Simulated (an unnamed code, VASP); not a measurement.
**SiO2: VASP beside the unnamed code**

```xyz
24
Lattice="2.6522 0.0000 0.0000 0.0000 4.1621 0.0000 0.0000 0.0000 30.1824" Properties=species:S:1:pos:R:3 pbc="T T T"
O     0.0000    1.4830    6.9219
O     0.0000    2.9795    8.5664
O     1.3261    0.8223    9.1064
O     1.3261    3.3296   10.6955
O     0.0000    1.2462   11.1658
O     0.0000    2.8662   12.7785
O     1.3261    0.7850   13.2434
O     1.3261    3.3297   14.8596
O     0.0000    1.2486   15.3228
O     0.0000    2.8661   16.9389
O     1.3261    0.7852   17.4038
O     1.3261    3.3272   19.0166
O     0.0000    1.2485   19.4869
O     0.0000    2.9034   21.0760
O     1.3261    0.8985   21.6159
O     1.3261    3.5640   23.2605
Si    1.3261    1.9647    7.8243
Si    0.0000   -0.0280    9.8892
Si    1.3261    2.0559   11.9728
Si    0.0000   -0.0235   14.0518
Si    1.3261    2.0575   16.1305
Si    0.0000   -0.0252   18.2096
Si    1.3261    2.0531   20.2932
Si    0.0000   -0.1164   22.3581
```

Alike in both runs: functional LDA; k mesh 7 × 4 × 1; occupations gaussian, width 0.03 eV; no spin polarisation.

The unnamed code relaxed the structure, and its values are those at the end. VASP's run is a single point on that final structure, the one shown.

|  | VASP | unnamed code |
| --- | --- | --- |
| version | VASP 6.6.1 | unnamed code |
| potentials or method | VASP PAW LDA potentials, release 64 (O, Si) | scalar-relativistic, plane waves, PAW |
| plane-wave cutoff (eV) | 520 | 420 |
| valence electrons in the cell | 128 | 128 |

|  | VASP | unnamed code | unnamed code less VASP |
| --- | --- | --- | --- |
| gap on the k mesh at the Fermi level (eV) | 4.83 | 4.84 | +0.005 |
| least direct gap on the mesh (eV) | 4.83 | 4.84 | +0.005 |
| rms of the force components (eV/Å) | 0.035 | 0.026 | -0.0093 |

The unnamed code warns that its potentials were made for another functional, while VASP's fit it. LDA's correlation is that of Perdew and Zunger in VASP and of Perdew and Wang (1992) in the unnamed code.

How long it took:

- unnamed code: 25 s of wall time on 4 threads of an AMD EPYC 9R45 (Zen 5), started by `dft run input.yaml --threads 4 --pin off --max-ram 11264MiB --backend cpu --events-out ev --progress --plain --runs-dir out`.

Each time is that of a single run on a shared host, so it is rough. The unnamed code's time covers its whole relaxation, of 6 steps. The unnamed code was a development build.
